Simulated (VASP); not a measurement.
# ZnO: single point with LDA

The system is ZnO.

```
Zn O
1.0
     2.64617    0.00000    0.00000
     0.00000    2.64617    0.00000
     0.00000    0.00000    2.64617
Zn O
1 1
Direct
  0.00000 0.00000 0.00000
  0.50000 0.50000 0.50000
```

- Program: VASP 6.6.1
- Task: single point
- Functional: LDA
- Potentials or basis: VASP PAW LDA potentials, release 64 (Zn, O)
- Cutoff: 600 eV
- k mesh: 8 × 8 × 8
- Occupations: fermi-dirac, width 0.02 eV
- Spin: no spin polarisation

```json
{"Pressure": "-6.2 GPa", "Band gap on the k mesh": "zero (bands 9 and 10 overlap by 0.61 eV)"}
```

Levels at points of the mesh, in eV from the Fermi level:
```
           k point  band 6  band 7  band 8  band 9  band 10  band 11  band 12  band 13
(0.00, 0.00, 0.00)   -5.50   -1.36   -1.36   -1.36    -0.66    14.19    14.19    17.67
(0.50, 0.00, 0.00)   -5.46   -4.65   -0.04   -0.04     5.17     6.69    15.73    15.73
(0.50, 0.50, 0.00)   -5.25   -5.25   -5.23   -0.23     2.52    10.21    10.21    16.02
(0.50, 0.50, 0.50)   -5.21   -1.47   -1.47   -1.47     5.29     5.29     5.29     9.60
```

Run time: 8.8 s on 1 thread of Intel(R) Xeon(R) 6975P-C (Granite Rapids) (shared host), peak memory 0.13 GiB.

Caveat: the cell stands under tension; the structure was generated, so it needn't be the stable form of ZnO; semilocal functionals underestimate gaps, and a narrow one can read as zero.
